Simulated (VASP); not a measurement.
A run of VASP 6.6.1 is set up as follows.

The input INCAR:

```
SYSTEM = PbSe2
ALGO     = Normal         ! electronic algorithm
EDIFF    = 1E-6           ! SCF threshold, eV
ENCUT    = 500            ! plane-wave cutoff, eV
GGA      = CA             ! functional
GGA_COMPAT= .False.      
ISIF     = 2              ! what is computed and relaxed
ISMEAR   = -1             ! smearing method
LASPH    = .True.         ! aspherical terms in the spheres
LCHARG   = .True.         ! write CHGCAR
LELF     = .True.         ! ELF
LREAL    = .False.        ! projectors in reciprocal space
LVHAR    = .True.       
LWAVE    = .False.        ! write WAVECAR
NBANDS   = 20             ! bands
NELM     = 120            ! most SCF steps
PREC     = Accurate       ! precision mode
SIGMA    = 0.02           ! smearing width, eV
```

The input KPOINTS:

```
k-points
0
Gamma
  6 6 6
  0 0 0
```

The input POSCAR:

```
PbSe2
1.0
    2.0150468105      1.1633878185      5.7137171054
   -2.0150468105      1.1633878185      5.7137171054
    0.0000000000     -2.3267756369      5.7137171054
Pb Se
1 2
Direct
    0.0000000000      0.0000000000      0.0000000000
    0.2362761241      0.2362761241      0.2362761241
    0.7637238759      0.7637238759      0.7637238759
```

Potentials or basis: VASP PAW LDA potentials, release 64 (Pb_d, Se).

Run with:

```bash
$ cat potpaw_LDA.64/Pb_d/POTCAR potpaw_LDA.64/Se/POTCAR > POTCAR
$ mpirun -np 1 vasp_std > vasp.out
```

Problem. Predict the largest force.

Solution. 0.204 eV/Å.

Problem. What does it give for the band gap on the k mesh?

Solution. Zero (bands 13 and 14 overlap by 0.62 eV).

Problem. Estimate the pressure.

Solution. -2.0 GPa.

Stress tensor (GPa, compression positive):
```
-1.74  0.00  0.00
 0.00 -1.74  0.00
 0.00  0.00 -2.40
```

Caveat: semilocal functionals underestimate gaps, and a narrow one can read as zero; spin-orbit coupling is left out, which moves the levels of the heavy elements.

Cost: the LDA single point behind this (3 atoms in its input) needed 74 s of wall time on one MPI rank of Intel Xeon 8481C. The host was shared with other jobs.
